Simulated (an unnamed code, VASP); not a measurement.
# Two plane-wave programs on Li16Cu

```
CELL_PARAMETERS angstrom
6.98000 0.00000 0.00000
0.00000 6.98000 0.00000
0.00000 0.00000 6.98000
ATOMIC_POSITIONS crystal
Li 0.99524 0.96804 0.00202
Li 0.46048 0.99310 0.00633
Li 0.99834 0.55491 0.00882
Li 0.00054 0.99530 0.46757
Li 0.19701 0.27403 0.20155
Li 0.47576 0.49026 0.97296
Li 0.61107 0.05425 0.61934
Li 0.71678 0.23140 0.23096
Li 0.96529 0.48784 0.48078
Li 0.25551 0.71913 0.26307
Li 0.22532 0.23273 0.72455
Li 0.48777 0.43699 0.49410
Li 0.68524 0.76452 0.27107
Li 0.80939 0.28489 0.81553
Li 0.26254 0.76309 0.69265
Li 0.74048 0.71837 0.74457
Cu 0.37542 0.03137 0.38180
```

Alike in both runs: functional PBE; dispersion D3(BJ); k mesh 3 × 3 × 3; occupations gaussian, width 0.1 eV; no spin polarisation.

The unnamed code relaxed the structure, and its values are those at the end. VASP's run is a single point on that final structure, the one shown.

|  | VASP | unnamed code |
| --- | --- | --- |
| version | VASP 6.6.1 | unnamed code |
| potentials or method | VASP PAW PBE potentials, release 64 (Li_sv, Cu) | scalar-relativistic, plane waves, PAW |
| plane-wave cutoff (eV) | 520 | 420 |
| valence electrons in the cell | 59 | 67 |

|  | VASP | unnamed code | unnamed code less VASP |
| --- | --- | --- | --- |
| rms of the force components (eV/Å) | 0.009 | 0.009 | -0.0003 |

VASP's potentials hold 59 valence electrons a cell and the unnamed code's 67, so a difference there can come from the potentials and not from the codes.

Noted on VASP's run: the cutoff is under 1.25 times that of the potentials, so the pressure is a little rough.

How long it took:

- unnamed code: 98 s of wall time on 2 threads of an AMD EPYC 7B13 (Zen 3), started by `dft run input.yaml --threads 2 --pin off --max-ram 5120MiB --backend cpu --events-out ev --progress --plain --runs-dir out`.

Each time is that of a single run on a host shared with other jobs, which can slow it. The unnamed code's time covers its whole relaxation, of 16 steps. The unnamed code was a development build. These times show the scale of the cost.
